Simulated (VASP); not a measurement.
A run of VASP 6.6.1:

INCAR

```
SYSTEM = HgTe
PREC = Accurate ; ENCUT = 520
EDIFF = 1E-6 ; ISMEAR = 0
SIGMA = 0.05 ; LREAL = .FALSE.
LASPH = .TRUE. ; NELM = 60
ALGO = Normal ; ISIF = 2
LWAVE = .FALSE. ; LCHARG = .FALSE.
GGA = PS ; NBANDS = 16
```

The input KPOINTS:

```
regular mesh
0
G
  7 7 7
  0 0 0
```

POSCAR

```
HgTe
1.0
    0.0000000000      3.1800000000      3.1800000000
    3.1800000000      0.0000000000      3.1800000000
    3.1800000000      3.1800000000      0.0000000000
Hg Te
1 1
Direct
    0.0024080000      0.0343410000     -0.0009480000
    0.5413730000      0.4832000000      0.5117430000
```

Potentials or basis: VASP PAW PBE potentials, release 64 (Hg, Te).

The run is started by

```bash
$ cat potpaw_PBE.64/Hg/POTCAR potpaw_PBE.64/Te/POTCAR > POTCAR
$ mpirun -np 1 vasp_std > vasp.out
```

Hardware: 1 thread of AMD EPYC 7R13 Processor (Zen 3), on a shared host.

Problem. Estimate the wall time of this run.

Solution. It took 2.6 min on 1 thread of AMD EPYC 7R13 Processor (Zen 3), with other jobs on the host, peak memory 0.31 GiB. Counts: scf iterations 12, k points 172.
